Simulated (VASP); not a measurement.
Here is a VASP 6.6.1 calculation.

File INCAR:

```
  PREC = Accurate
  ENCUT = 520
  EDIFF = 1E-6
  ISMEAR = -1
  SIGMA = 0.1
  LREAL = Auto
  LASPH = True
  NELM = 100
  ALGO = Normal
  ISIF = 2
  LWAVE = False
  LCHARG = False
  GGA = PE
  NBANDS = 103
```

Contents of KPOINTS:

```
regular mesh
0
Gamma
  3 3 1
```

Contents of POSCAR:

```
Sc8Pd8Pt
1.0
    6.5989330000      0.0000000000      0.0000000000
    0.0000000000      6.5989330000      0.0000000000
    0.0000000000      0.0000000000     17.9491990000
Sc Pd Pt
8 8 1
Direct
    0.2522779531      0.2528844919      0.1349197059
    0.2410096648      0.2421425535      0.3210622849
    0.2522779926      0.7471144956      0.1349195526
    0.2410087196      0.7578559690      0.3210625542
    0.7475109210      0.2520471647      0.1352957531
    0.7576322755      0.2416722849      0.3213092117
    0.7475108819      0.7479518605      0.1352953907
    0.7576320796      0.7583270405      0.3213091056
    0.0000000000      0.0000000000      0.0557128000
    0.0022105642     -0.0000032502      0.2228890030
    0.0000000000      0.5000000000      0.0557128000
   -0.0004759937      0.4999988324      0.2356185553
    0.5000000000      0.0000000000      0.0557128000
    0.4986619345     -0.0000011981      0.2365250877
    0.5000000000      0.5000000000      0.0557128000
    0.5010790065      0.4999993655      0.2431577335
    1.0004993837     -0.0000005388      0.4028753119
```

Potentials or basis: VASP PAW PBE potentials, release 64 (Sc_sv, Pd, Pt).

The run is started by

```sh
$ cat potpaw_PBE.64/Sc_sv/POTCAR potpaw_PBE.64/Pd/POTCAR potpaw_PBE.64/Pt/POTCAR > POTCAR
$ mpirun -np 1 vasp_std > vasp.out
```

Problem. What does it give for the largest force?

Solution. 0.115 eV/Å.

Problem. Predict the band gap on the k mesh.

Solution. Zero (bands 89 and 90 overlap by 0.01 eV).

Forces in eV/Å, atoms in the order of the input:
```
Sc   0.016 -0.024  0.016
Sc   0.016  0.005  0.017
Sc   0.016  0.024  0.016
Sc   0.016 -0.005  0.017
Sc  -0.007  0.005  0.002
Sc   0.012  0.000  0.003
Sc  -0.007 -0.005  0.002
Sc   0.012  0.000  0.003
Pd  -0.008  0.000 -0.052
Pd  -0.035  0.000  0.022
Pd  -0.019  0.000  0.030
Pd  -0.008  0.000  0.013
Pd   0.005  0.000  0.030
Pd   0.019  0.000 -0.027
Pd   0.016  0.000 -0.114
Pd  -0.020  0.000 -0.022
Pt  -0.025  0.000  0.042
```

Caveat: there is no dipole correction, which matters where the two faces differ; spin-orbit coupling is left out, which moves the levels of the heavy elements.

The PBE single point behind this (17 atoms in its input) took 16 min on one MPI rank of Intel Xeon Platinum 8488C (Sapphire Rapids). The host was shared with other jobs.
